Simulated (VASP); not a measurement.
# TaCl3F (P1) in VASP: single point with PBE

Aim: the single point of TaCl3F with PBE.

All numbers are computed with VASP 6.6.1; they aren't measurements. Logs are shortened: lines on timing, memory, paths and dates and some standing lists are left out, and cuts for length are marked.

## Step 1: The cell of the first run

The typed cell holds 10 atoms: a = 6.771 Å, b = 7.506 Å, c = 7.393 Å, α = 75.80°, β = 64.32°, γ = 62.59°.

## Step 2: Single point, PBE

INCAR reads:

```
PREC     = Accurate       # precision mode
ENCUT    = 520            # plane-wave cutoff, eV
EDIFF    = 1E-6           # SCF threshold, eV
ISMEAR   = 0              # smearing method
SIGMA    = 0.1            # smearing width, eV
LREAL    = False          # projectors in reciprocal space
LASPH    = True           # aspherical terms in the spheres
NELM     = 100            # most SCF steps
ALGO     = Normal         # electronic algorithm
ISIF     = 2              # what is computed and relaxed
LWAVE    = False          # write WAVECAR
LCHARG   = False          # write CHGCAR
GGA      = PE             # functional
NBANDS   = 50             # bands
```

KPOINTS reads:

```
Automatic mesh
0
Gamma
  4 4 4
```

POSCAR reads:

```
TaCl3F
1.0
   -0.0352030701     -6.7701017607      0.0953303668
   -6.6802926055     -3.4192522625      0.1531100784
   -0.5030999317     -3.2949462500     -6.5990320907
Ta Cl F
2 6 2
Direct
    0.2145779169      0.0029883501      0.0045282334
    0.7774469390      0.0031782394      0.0050423976
    0.0125054543      0.2179204937      0.2640885933
    0.5128915222      0.2240864754      0.2593831819
    0.0189833197      0.7757779128      0.1999944331
    0.9746610034      0.2289356031      0.8079412669
    0.4886610304      0.1846431633      0.8226081669
    0.5304266699      0.7962502402      0.1572322669
    0.4078594960      0.8229074554      0.7971040008
    0.9639866483      0.8273120668      0.7940774591
```

Potentials or basis: VASP PAW PBE potentials, release 64 (Ta_pv, Cl, F).

The run is started by

```sh
$ cat potpaw_PBE.64/Ta_pv/POTCAR potpaw_PBE.64/Cl/POTCAR potpaw_PBE.64/F/POTCAR > POTCAR
$ mpirun -np 1 vasp_std > vasp.out
```

OUTCAR:

```text
PREC = Accurate
   ENCUT = 520
   EDIFF = 1E-6
   ISMEAR = 0
   LREAL = False
   LASPH = True
   NELM = 100
   ISIF = 2
   GGA = PE

 ion  position               nearest neighbor table
   1  0.215  0.003  0.005-   9 1.88   3 2.32   6 2.43   5 2.44   7 2.53   8 2.54   2 2.96
   2  0.777  0.003  0.005-  10 1.88   4 2.32   5 2.44   6 2.44   8 2.53   7 2.54   1 2.96
   3  0.013  0.218  0.264-   1 2.32
   4  0.513  0.224  0.259-   2 2.32
   5  0.019  0.776  0.200-   2 2.44   1 2.44
   6  0.975  0.229  0.808-   1 2.43   2 2.44
   7  0.489  0.185  0.823-   1 2.53   2 2.54
   8  0.530  0.796  0.157-   2 2.53   1 2.54
   9  0.408  0.823  0.797-   1 1.88
  10  0.964  0.827  0.794-   2 1.88

  Warning from LATTYP: Got some problem with cell dimensions!
  Tried to take original basis but could not verify dimensions!
  LATTYP: Found a triclinic cell.
 ALAT       =     7.5060667480
 B/A-ratio  =     1.2193202852
 C/A-ratio  =     0.9020522528
 COS(alpha) =     0.0274767267
 COS(beta)  =     0.4603949208
 COS(gamma) =     0.6219169680

  Lattice vectors:

 A1 = (   6.6802926055,   3.4192522625,  -0.1531100784)
 A2 = (   6.1771926738,   0.1243060125,  -6.7521421691)
 A3 = (   0.0352030701,   6.7701017607,  -0.0953303668)

Analysis of symmetry for initial positions (statically):
=====================================================================
 Subroutine PRICEL returns:
 Original cell was already a primitive cell.

 Routine SETGRP: Setting up the symmetry group for a
 triclinic supercell.

 Subroutine GETGRP returns: Found  1 space group operations
 (whereof  1 operations were pure point group operations)
 out of a pool of  2 trial point group operations.

The static configuration has the point symmetry C_1 .

Analysis of symmetry for dynamics (positions and initial velocities):
=====================================================================
 Subroutine PRICEL returns:
 Original cell was already a primitive cell.

 Routine SETGRP: Setting up the symmetry group for a
 triclinic supercell.

 Subroutine GETGRP returns: Found  1 space group operations
 (whereof  1 operations were pure point group operations)
 out of a pool of  2 trial point group operations.

The dynamic configuration has the point symmetry C_1 .

 Subroutine INISYM returns: Found  1 space group operations
 (whereof  1 operations are pure point group operations),
 and found     1 'primitive' translations

----------------------------------------------------------------------------------------

                                     Primitive cell

  volume of cell :     300.0933

  direct lattice vectors                    reciprocal lattice vectors
    -0.035203070 -6.770101761  0.095330367     0.076870238 -0.147155875  0.067615566
    -6.680292606 -3.419252263  0.153110078    -0.149920790  0.000933932  0.010963408
    -0.503099932 -3.294946250 -6.599032091    -0.002367971 -0.002104161 -0.150306221

  length of vectors
     6.770864419  7.506066748  7.393037594     0.179264469  0.150324022  0.150339598

  position of ions in fractional coordinates (direct lattice)
     0.214577917  0.002988350  0.004528233
     0.777446939  0.003178239  0.005042398
     0.012505454  0.217920494  0.264088593
     0.512891522  0.224086475  0.259383182
     0.018983320  0.775777913  0.199994433
     0.974661003  0.228935603  0.807941267
     0.488661030  0.184643163  0.822608167
     0.530426670  0.796250240  0.157232267
     0.407859496  0.822907455  0.797104001
     0.963986648  0.827312067  0.794077459

  ion indices of the primitive-cell ions
   primitive index   ion index
                 1           1
                 2           2
                 3           3
                 4           4
                 5           5
                 6           6
                 7           7
                 8           8
                 9           9
                10          10

----------------------------------------------------------------------------------------

 KPOINTS: Automatic mesh

Automatic generation of k-mesh.
 Grid dimensions read from file:
 generate k-points for:    4    4    4

 Generating k-lattice:

  Cartesian coordinates                     Fractional coordinates (reciprocal lattice)
     0.019217560 -0.036788969  0.016903891     0.250000000 -0.000000000  0.000000000
    -0.037480197  0.000233483  0.002740852     0.000000000  0.250000000  0.000000000
    -0.000591993 -0.000526040 -0.037576555     0.000000000  0.000000000  0.250000000

  Length of vectors
     0.044816117  0.037581006  0.037584900

  Shift w.r.t. Gamma in fractional coordinates (k-lattice)
     0.000000000  0.000000000  0.000000000

 Subroutine IBZKPT returns following result:
 ===========================================

 Found     36 irreducible k-points:

 Following reciprocal coordinates:
            Coordinates               Weight
  0.000000  0.000000  0.000000      1.000000
  0.250000  0.000000  0.000000      2.000000
  0.500000  0.000000  0.000000      1.000000
  0.000000  0.250000  0.000000      2.000000
  0.250000  0.250000  0.000000      2.000000
  0.500000  0.250000  0.000000      2.000000
[... 16 lines left out ...]
  0.000000 -0.250000  0.250000      2.000000
  0.250000 -0.250000  0.250000      2.000000
 [... further k-points ...]
   k-points           NKPTS =     36   k-points in BZ     NKDIM =     36   number of bands    NBANDS=     50
   number of dos      NEDOS =    301   number of ions     NIONS =     10
   total plane-waves  NPLWV = 156800
   dimension x,y,z NGX =    50 NGY =   56 NGZ =   56
   dimension x,y,z NGXF=   100 NGYF=  112 NGZF=  112
   ions per type =               2   6   2
   NGX,Y,Z   is equivalent  to a cutoff of  12.28, 12.40, 12.59 a.u.
   NGXF,Y,Z  is equivalent  to a cutoff of  24.55, 24.81, 25.19 a.u.
 SYSTEM =  unknown system
   PREC   = accura    normal or accurate (medium, high low for compatibility)
   ISTART =      0    job   : 0-new  1-cont  2-samecut
   ICHARG =      2    charge: 1-file 2-atom 10-const
   ISPIN  =      1    spin polarized calculation?
   LNONCOLLINEAR =      F non collinear calculations
   LSORBIT =      F    spin-orbit coupling
   LASPH  =      T    aspherical Exc in radial PAW
   ENCUT  =  520.0 eV  38.22 Ry    6.18 a.u.  12.59 13.96 13.75*2*pi/ulx,y,z
   NELM   =    100;   NELMIN=  2; NELMDL= -5     # of ELM steps
   EDIFF  = 0.1E-05   stopping-criterion for ELM
   LREAL  =      F    real-space projection
   EDIFFG = 0.1E-04   stopping-criterion for IOM
   NSW    =      0    number of steps for IOM
   IBRION =     -1    ionic relax: 0-MD 1-quasi-New 2-CG
   NFREE  =      0    steps in history (QN), initial steepest desc. (CG)
   ISIF   =      2    stress and relaxation
   ISYM   =      2    0-nonsym 1-usesym 2-fastsym
   POTIM  = 0.5000    time-step for ionic-motion
   TEBEG  =    0.0;   TEEND  =   0.0 temperature during run
   PSTRESS=    0.0 pullay stress
   NELECT =      78.0000    total number of electrons
   NUPDOWN=      -1.0000    fix difference up-down
   EMIN   =  10.00;   EMAX   =-10.00  energy-range for DOS
   EFERMI =   0.00;   METHOD = LEGACY
   ISMEAR =     0;   SIGMA  =   0.10  broadening in eV -4-tet -1-fermi 0-gaus
   EFERMI_NEDOS =   21; number of points for ismear=-14 and -15
   IALGO  =     38    algorithm
   IMIX   =      4    mixing-type and parameters
     AMIX     =   0.40;   BMIX     =  1.00
     AMIX_MAG =   1.60;   BMIX_MAG =  1.00
  volume/ion in A,a.u.               =      30.01       202.51
  Fermi-wavevector in a.u.,A,eV,Ry     =   1.044771  1.974330 14.851378  1.091546
  Thomas-Fermi vector in A             =   2.179538
   LORBIT       =      0    0 simple, 1 ext, 2 COOP (PROOUT), +10 PAW based schemes
   GGA     = PE    functional components
   LHFCALC =     F    Hartree Fock is set to
   AEXX    =    0.0000 exact exchange contribution
   IVDW    =     0    specifies the selected vdW correction
   LEPSILON=     F    determine dielectric tensor
   LRPA    =     F    only Hartree local field effects (RPA)
 non-spin polarized calculation
 Gauss-broadening in eV      SIGMA  =   0.10
  energy-cutoff  :      520.00
  volume of cell :      300.09
 maximum number of plane-waves:      8104
   NGX = 25   NGY = 27   NGZ = 27

 number of electron      78.0000004 magnetization

 Free energy of the ion-electron system (eV)
  ---------------------------------------------------
  ext. energy  EPLUGINS =         0.00000000
  ---------------------------------------------------
  free energy    TOTEN  =       -55.87559181 eV

  energy without entropy =      -55.87559181  energy(sigma->0) =      -55.87559181

 E-fermi :   0.0106     XC(G=0):  -7.2254

 val. band max:       -0.5576144648   @ k =  -0.0000   0.0000   0.5000
 cond. band min:       1.0695928165   @ k =   0.0000   0.0000   0.0000
 fundamental gap:      1.6272072813
 Fermi energy:         0.0105727668

 k-point     1 :       0.0000    0.0000    0.0000
  band No.  band energies     occupation
      1     -36.1990      2.00000
      2     -36.1679      2.00000
      3     -35.8162      2.00000
      4     -35.7545      2.00000
      5     -35.7018      2.00000
      6     -35.4918      2.00000
[... 42 lines left out ...]
     49       4.9845      0.00000
     50       6.4493      0.00000

 k-point     2 :       0.2500    0.0000    0.0000
  band No.  band energies     occupation
      1     -36.1982      2.00000
      2     -36.1687      2.00000
      3     -35.8041      2.00000
      4     -35.7523      2.00000
      5     -35.7041      2.00000
      6     -35.5048      2.00000
[... 42 lines left out ...]
     49       5.2646      0.00000
     50       6.4823      0.00000

 k-point     3 :       0.5000    0.0000    0.0000
  band No.  band energies     occupation
      1     -36.1973      2.00000
      2     -36.1696      2.00000
      3     -35.7907      2.00000
      4     -35.7498      2.00000
      5     -35.7066      2.00000
      6     -35.5189      2.00000
[... 1102 lines left out ...]
     49       5.0895      0.00000
     50       6.8446      0.00000

 k-point    24 :       0.2500   -0.2500    0.2500
  band No.  band energies     occupation
      1     -36.1982      2.00000
      2     -36.1687      2.00000
      3     -35.8041      2.00000
      4     -35.7523      2.00000
      5     -35.7041      2.00000
      6     -35.5048      2.00000
[... 42 lines left out ...]
     49       5.5862      0.00000
     50       6.6019      0.00000

 [... further k-points ...]
[... 5 lines left out ...]
  --------------------------------------------------------------------------------------
  -------------------------------------------------------------------------------------
  Total        0.1955726     -0.0939477      0.3255008      0.0161006      0.0441852      0.3428779
  in kB        1.0441487     -0.5015803      1.7378259      0.0859602      0.2359019      1.8306015
  external PRESSURE =       0.7601314 kB  Pullay stress =       0.0000000 kB

 VOLUME and BASIS-vectors are now :
 -----------------------------------------------------------------------------
  energy-cutoff  :      520.00
  volume of cell :      300.09
      direct lattice vectors                 reciprocal lattice vectors
    -0.035203070 -6.770101761  0.095330367     0.076870238 -0.147155875  0.067615566
    -6.680292606 -3.419252263  0.153110078    -0.149920790  0.000933932  0.010963408
    -0.503099932 -3.294946250 -6.599032091    -0.002367971 -0.002104161 -0.150306221

 POSITION                                       TOTAL-FORCE (eV/Angst)
 -----------------------------------------------------------------------------------
     -0.02980     -1.47785     -0.00897        -0.147516     -0.015262     -0.184248
     -0.05114     -5.29088      0.04133        -0.169793      0.004150     -0.171779
     -1.58908     -1.69995     -1.70817        -0.001336     -0.000343      0.023596
     -1.64551     -5.09319     -1.62847         0.020060     -0.005375      0.009983
     -5.28371     -3.44007     -1.19918        -0.001411     -0.000833      0.002569
     -1.97014    -10.04347     -5.20366        -0.003557      0.005909     -0.003209
     -1.66453     -6.65008     -5.35356        -0.000777     -0.003079      0.006730
     -5.41696     -6.83169     -0.86510         0.001593      0.007381     -0.007089
     -5.91264     -8.20139     -5.09524         0.144623      0.000947      0.155331
     -5.96012    -11.97152     -5.02158         0.158114      0.006505      0.168115
 -----------------------------------------------------------------------------------
    total drift:                               -0.000227      0.000112     -0.000420

  FREE ENERGIE OF THE ION-ELECTRON SYSTEM (eV)
  ---------------------------------------------------
  free  energy   TOTEN  =       -55.8755918122 eV

  energy  without entropy=      -55.8755918122  energy(sigma->0) =      -55.87559181
```

It took 20 min on 1 thread of Intel Xeon 8259CL, shared host; peak memory 0.63 GiB.

Results:

| Item | Value |
| --- | --- |
| Free energy | -55.8756 eV |
| Pressure | 0.1 GPa |
| Largest force | 0.242 eV/Å |
| Band gap on the k mesh | 1.63 eV (least direct gap 1.64 eV) |

Forces in eV/Å, atoms in the order of the input:
```
Ta  -0.148 -0.015 -0.184
Ta  -0.170  0.004 -0.172
Cl  -0.001  0.000  0.024
Cl   0.020 -0.005  0.010
Cl  -0.001 -0.001  0.003
Cl  -0.004  0.006 -0.003
Cl  -0.001 -0.003  0.007
Cl   0.002  0.007 -0.007
F    0.145  0.001  0.155
F    0.158  0.007  0.168
```

Levels at points of the mesh, in eV from the valence-band top:
| k point | band 35 | band 36 | band 37 | band 38 | band 39 | band 40 | band 41 | band 42 | band 43 | band 44 |
| --- | --- | --- | --- | --- | --- | --- | --- | --- | --- | --- |
| (0.00, 0.00, 0.00) | -2.19 | -2.05 | -1.70 | -1.37 | -0.01 | 1.63 | 2.02 | 2.45 | 2.93 | 3.34 |
| (0.50, 0.00, 0.00) | -2.20 | -2.01 | -1.86 | -1.82 | -0.04 | 1.74 | 2.29 | 2.37 | 2.74 | 2.86 |
| (0.00, 0.50, 0.00) | -2.25 | -2.10 | -1.83 | -1.38 | 0.00 | 1.71 | 2.05 | 2.55 | 2.93 | 3.35 |
| (0.50, 0.50, 0.00) | -2.21 | -2.05 | -1.84 | -1.78 | -0.03 | 1.74 | 2.31 | 2.35 | 2.77 | 2.88 |
| (0.00, 0.00, 0.50) | -2.23 | -2.18 | -1.87 | -1.38 | 0.00 | 1.73 | 2.06 | 2.56 | 2.93 | 3.35 |
| (0.50, 0.00, 0.50) | -2.24 | -2.07 | -1.86 | -1.82 | -0.03 | 1.74 | 2.32 | 2.36 | 2.77 | 2.88 |
| (0.00, 0.50, 0.50) | -2.29 | -2.22 | -2.04 | -1.40 | -0.01 | 1.82 | 2.10 | 2.71 | 2.93 | 3.35 |
| (0.50, 0.50, 0.50) | -2.22 | -2.02 | -1.87 | -1.84 | -0.04 | 1.74 | 2.30 | 2.37 | 2.74 | 2.86 |

Caveat: spin-orbit coupling is left out, which moves the levels of the heavy elements. A k mesh can miss the band edges.
